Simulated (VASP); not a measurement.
# Bi4Se3 (P1) in VASP: single point with PBE

Aim: the single point of Bi4Se3 with PBE.

Everything below comes from runs of VASP 6.6.1. Logs are shortened: lines on timing, memory, paths and dates and some standing lists are left out, and cuts for length are marked.

**1. The cell of the first run**

The typed cell holds 7 atoms: a = 4.106 Å, b = 4.180 Å, c = 13.629 Å, α = 81.13°, β = 81.23°, γ = 60.21°.

**2. Single point, PBE**

INCAR reads:

```
SYSTEM = Bi4Se3
PREC = Accurate
ENCUT = 500
EDIFF = 1E-6
ISMEAR = -1
SIGMA = 0.15
LREAL = .FALSE.
LASPH = .TRUE.
NELM = 120
ALGO = Normal
ISIF = 2
LWAVE = .FALSE.
LCHARG = .FALSE.
GGA = PE
NBANDS = 48
GGA_COMPAT = .FALSE.
```

KPOINTS reads:

```
Automatic mesh
0
G
  3 3 1
  0 0 0
```

POSCAR reads:

```
Bi4Se3
1.0
   -2.0648500000      3.5491260000      0.0027500000
   -4.1800120000     -0.0290480000      0.0044570000
   -2.0960610000      1.1753090000     13.4158150000
Bi Se
4 3
Direct
    0.1906830000      0.6872450000      0.6484910000
    0.7327290000      0.2761030000      0.9168800000
    0.3180280000      0.8116670000      0.2193590000
    0.5994750000      0.1180850000      0.3496820000
    0.4669030000      0.9856790000      0.7875970000
    0.0179460000      0.5529450000      0.0281770000
    0.8688380000      0.3867770000      0.5364620000
```

Potentials or basis: VASP PAW PBE potentials, release 64 (Bi_d, Se).

Command:

```sh
cat potpaw_PBE.64/Bi_d/POTCAR potpaw_PBE.64/Se/POTCAR > POTCAR
mpirun -np 1 vasp_std > vasp.out
```

OUTCAR:

```text
SYSTEM = Bi4Se3
   PREC = Accurate
   ENCUT = 500
   EDIFF = 1E-6
   ISMEAR = -1
   LREAL = .FALSE.
   LASPH = .TRUE.
   NELM = 120
   ISIF = 2
   GGA = PE

 ion  position               nearest neighbor table
   1  0.191  0.687  0.648-   7 2.74   7 2.83   7 2.92   5 3.02   5 3.04   5 3.05
   2  0.733  0.276  0.917-   6 2.73   6 2.84   5 2.89   6 2.90   5 2.98   5 3.01
   3  0.318  0.812  0.219-   4 2.93   4 2.97   4 2.99
   4  0.599  0.118  0.350-   3 2.93   3 2.97   3 2.99
   5  0.467  0.986  0.788-   2 2.89   2 2.98   2 3.01   1 3.02   1 3.04   1 3.05
   6  0.018  0.553  0.028-   2 2.73   2 2.84   2 2.90
   7  0.869  0.387  0.536-   1 2.74   1 2.83   1 2.92

  LATTYP: Found a triclinic cell.
 ALAT       =     4.1565902341
 B/A-ratio  =     0.9878486100
 C/A-ratio  =     3.2780792340
 COS(alpha) =     0.0001474541
 COS(beta)  =     0.1535132013
 COS(gamma) =     0.4881787683

  Lattice vectors:

 A1 = (   2.1151620000,   3.5781740000,  -0.0017070000)
 A2 = (  -2.0648500000,   3.5491260000,   0.0027500000)
 A3 = (   2.0839510000,   1.2043570000,  13.4113580000)

Analysis of symmetry for initial positions (statically):
=====================================================================
 Subroutine PRICEL returns:
 Original cell was already a primitive cell.

 Routine SETGRP: Setting up the symmetry group for a
 triclinic supercell.

 Subroutine GETGRP returns: Found  1 space group operations
 (whereof  1 operations were pure point group operations)
 out of a pool of  2 trial point group operations.

The static configuration has the point symmetry C_1 .

Analysis of symmetry for dynamics (positions and initial velocities):
=====================================================================
 Subroutine PRICEL returns:
 Original cell was already a primitive cell.

 Routine SETGRP: Setting up the symmetry group for a
 triclinic supercell.

 Subroutine GETGRP returns: Found  1 space group operations
 (whereof  1 operations were pure point group operations)
 out of a pool of  2 trial point group operations.

The dynamic configuration has the point symmetry C_1 .

 Subroutine INISYM returns: Found  1 space group operations
 (whereof  1 operations are pure point group operations),
 and found     1 'primitive' translations

[... 82 lines left out ...]
   ENCUT  =  500.0 eV  36.75 Ry    6.06 a.u.   7.49  7.62 24.85*2*pi/ulx,y,z
   NELM   =    120;   NELMIN=  2; NELMDL= -5     # of ELM steps
   EDIFF  = 0.1E-05   stopping-criterion for ELM
   LREAL  =      F    real-space projection
   EDIFFG = 0.1E-04   stopping-criterion for IOM
   NSW    =      0    number of steps for IOM
   IBRION =     -1    ionic relax: 0-MD 1-quasi-New 2-CG
   NFREE  =      0    steps in history (QN), initial steepest desc. (CG)
   ISIF   =      2    stress and relaxation
   ISYM   =      2    0-nonsym 1-usesym 2-fastsym
   POTIM  = 0.5000    time-step for ionic-motion
   TEBEG  =    0.0;   TEEND  =   0.0 temperature during run
   PSTRESS=    0.0 pullay stress
   NELECT =      78.0000    total number of electrons
   NUPDOWN=      -1.0000    fix difference up-down
   EMIN   =  10.00;   EMAX   =-10.00  energy-range for DOS
   EFERMI =   0.00;   METHOD = LEGACY
   ISMEAR =    -1;   SIGMA  =   0.15  broadening in eV -4-tet -1-fermi 0-gaus
   EFERMI_NEDOS =   21; number of points for ismear=-14 and -15
   IALGO  =     38    algorithm
   IMIX   =      4    mixing-type and parameters
     AMIX     =   0.40;   BMIX     =  1.00
     AMIX_MAG =   1.60;   BMIX_MAG =  1.00
  volume/ion in A,a.u.               =      28.54       192.61
  Fermi-wavevector in a.u.,A,eV,Ry     =   1.196492  2.261041 19.477996  1.431592
  Thomas-Fermi vector in A             =   2.332431
   LORBIT       =      0    0 simple, 1 ext, 2 COOP (PROOUT), +10 PAW based schemes
   GGA     = PE    functional components
   LHFCALC =     F    Hartree Fock is set to
   AEXX    =    0.0000 exact exchange contribution
   IVDW    =     0    specifies the selected vdW correction
   LEPSILON=     F    determine dielectric tensor
   LRPA    =     F    only Hartree local field effects (RPA)
 non-spin polarized calculation
  energy-cutoff  :      500.00
  volume of cell :      199.80
 maximum number of plane-waves:      5079
 NGX is ok and might be reduce to    30
   NGX = 15   NGY = 15   NGZ = 49

 number of electron      78.0000008 magnetization

 Free energy of the ion-electron system (eV)
  ---------------------------------------------------
  ext. energy  EPLUGINS =         0.00000000
  ---------------------------------------------------
  free energy    TOTEN  =       -27.63521306 eV

  energy without entropy =      -27.54693471  energy(sigma->0) =      -27.59107388

 E-fermi :   6.6457     XC(G=0):  -9.7996

 val. band max:        6.6005041342   @ k =   0.0000   0.0000   0.0000
 cond. band min:       6.8589014301   @ k =   0.3333   0.3333   0.0000
 fundamental gap:      0.2583972960
 Fermi energy:         6.6456817462

 k-point     1 :       0.0000    0.0000    0.0000
  band No.  band energies     occupation
      1     -17.2035      2.00000
      2     -17.2013      2.00000
      3     -17.1560      2.00000
      4     -17.1517      2.00000
      5     -17.1465      2.00000
      6     -17.1234      2.00000
[... 244 lines left out ...]
     47      10.6070      0.00000
     48      11.0492      0.00000

------------------------ aborting loop because EDIFF is reached ----------------------------------------

  FORCE on cell =-STRESS in cart. coord.  units (eV):
  Direction    XX          YY          ZZ          XY          YZ          ZX
  --------------------------------------------------------------------------------------
  -------------------------------------------------------------------------------------
  Total        9.4520715      9.9239228      5.0985698     -0.6312677      0.2768724     -1.7005693
  in kB       75.7962181     79.5799964     40.8854618     -5.0621392      2.2202411    -13.6368752
  external PRESSURE =      65.4205588 kB  Pullay stress =       0.0000000 kB

 VOLUME and BASIS-vectors are now :
 -----------------------------------------------------------------------------
  energy-cutoff  :      500.00
  volume of cell :      199.80
      direct lattice vectors                 reciprocal lattice vectors
    -2.064850000  3.549126000  0.002750000    -0.001976706  0.280628768 -0.024893666
    -4.180012000 -0.029048000  0.004457000    -0.238297207 -0.138619761 -0.025087140
    -2.096061000  1.175309000 13.415815000     0.000079572 -0.000011472  0.074552330

 POSITION                                       TOTAL-FORCE (eV/Angst)
 -----------------------------------------------------------------------------------
     -4.62570      1.41897      8.70362         0.108688     -0.391966      0.319456
     -4.58893      3.67014     12.30394         0.267861     -0.007629      0.016028
     -4.50925      1.36296      2.94737        -0.131936     -0.060518     -0.848025
     -2.46438      2.53517      4.69344         0.149774      0.013214      0.777112
     -6.73509      2.55414     10.57193         0.448915     -0.287571     -0.524256
     -2.40743      0.08075      0.38053        -0.663183      0.304240      0.958994
     -4.53521      3.70289      7.20119        -0.180120      0.430230     -0.699309
 -----------------------------------------------------------------------------------
    total drift:                               -0.000092     -0.000186      0.000679

  FREE ENERGIE OF THE ION-ELECTRON SYSTEM (eV)
  ---------------------------------------------------
  free  energy   TOTEN  =       -27.6352130604 eV

  energy  without entropy=      -27.5469347074  energy(sigma->0) =      -27.59107388
```

OSZICAR:

```text
N       E                     dE             d eps       ncg     rms          rms(c)
DAV:   1     0.911203108954E+03    0.91120E+03   -0.37410E+04   480   0.177E+03
DAV:   2     0.993350990473E+02   -0.81187E+03   -0.79033E+03   480   0.505E+02
DAV:   3    -0.209371408318E+02   -0.12027E+03   -0.11534E+03   584   0.200E+02
DAV:   4    -0.279613333200E+02   -0.70242E+01   -0.69318E+01   560   0.477E+01
DAV:   5    -0.282501843812E+02   -0.28885E+00   -0.28862E+00   624   0.101E+01    0.582E+00
DAV:   6    -0.276313179183E+02    0.61887E+00   -0.13714E+00   616   0.848E+00    0.373E+00
DAV:   7    -0.276295593947E+02    0.17585E-02   -0.46273E-01   552   0.299E+00    0.186E+00
DAV:   8    -0.276356156672E+02   -0.60563E-02   -0.88086E-02   536   0.153E+00    0.561E-01
DAV:   9    -0.276348634199E+02    0.75225E-03   -0.95406E-03   600   0.705E-01    0.123E-01
DAV:  10    -0.276351545020E+02   -0.29108E-03   -0.25238E-03   536   0.203E-01    0.731E-02
DAV:  11    -0.276351742163E+02   -0.19714E-04   -0.17846E-04   632   0.800E-02    0.365E-02
DAV:  12    -0.276352114058E+02   -0.37189E-04   -0.62214E-05   496   0.427E-02    0.735E-03
DAV:  13    -0.276352129192E+02   -0.15134E-05   -0.44304E-06   496   0.165E-02    0.482E-03
DAV:  14    -0.276352130604E+02   -0.14125E-06   -0.17461E-06   344   0.863E-03
   1 F= -.27635213E+02 E0= -.27591074E+02  d E =-.882784E-01
```

It used 67 s of CPU time on 1 thread of Intel Xeon 8481C, with other jobs on the host.

What came out:

```
Free energy            : -27.6352 eV
Pressure               : 6.5 GPa
Largest force          : 1.205 eV/Å
Band gap on the k mesh : 0.26 eV (least direct gap 0.47 eV)
```

Forces on the atoms (eV/Å):
```
Bi   0.109 -0.392  0.319
Bi   0.268 -0.008  0.016
Bi  -0.132 -0.061 -0.848
Bi   0.150  0.013  0.777
Se   0.449 -0.288 -0.524
Se  -0.663  0.304  0.959
Se  -0.180  0.430 -0.699
```

Caveat: the k points lie up to 0.59 Å⁻¹ apart; spin-orbit coupling is left out, which moves the levels of the heavy elements; forces of over 1 eV/Å act on the atoms, so gaps and moduli don't describe the material at rest. A k mesh can miss the band edges.
